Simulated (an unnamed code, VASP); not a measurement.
## MgS in VASP and in the unnamed code

```xyz
2
Lattice="0.0000 2.8249 2.7686 2.8249 0.0000 2.7686 2.8249 2.8249 0.0000" Properties=species:S:1:pos:R:3 pbc="T T T"
Mg    0.0000    0.0000    0.0000
S     1.4124    1.4124    1.3843
```

Change from the starting cell: strained cell.

Alike in both runs: functional LDA; k mesh 6 × 6 × 6; occupations gaussian, width 0.02 eV; no spin polarisation.

The unnamed code relaxed the structure, and its values are those at the end. VASP's run is a single point on that final structure, the one shown.

|  | VASP | unnamed code |
| --- | --- | --- |
| version | VASP 6.6.1 | unnamed code |
| potentials or method | VASP PAW LDA potentials, release 64 (Mg, S), cutoff 600 eV | scalar-relativistic, plane waves, PAW |
| valence electrons in the cell | 8 | 16 |

The unnamed code gave:

| Item | Value |
| --- | --- |
| gap on the k mesh at the Fermi level (eV) | 3.28 |
| least direct gap on the mesh (eV) | 3.28 |
| pressure (GPa) | -0.6 |

Problem. Which values does VASP return?

Solution. gap on the k mesh at the Fermi level (eV): 3.29; least direct gap on the mesh (eV): 3.29; pressure (GPa): -0.9.

LDA's correlation is that of Perdew and Zunger in VASP and of Perdew and Wang (1992) in the unnamed code. VASP's potentials hold 8 valence electrons a cell and the unnamed code's 16, so a difference there can come from the potentials and not from the codes. The unnamed code's warnings: stress scf threshold loose.

Time and hardware:

- unnamed code: 0.82 s of wall time on 4 threads of an Arm Neoverse V1, started by `dft run input.yaml --threads 4 --pin off --max-ram 10240MiB --backend cpu --events-out ev --progress --plain --runs-dir out`.

Each run was timed once on a shared host, so it is rough. The unnamed code's time covers its whole relaxation. The unnamed code was a development build. These times show the scale of the cost.
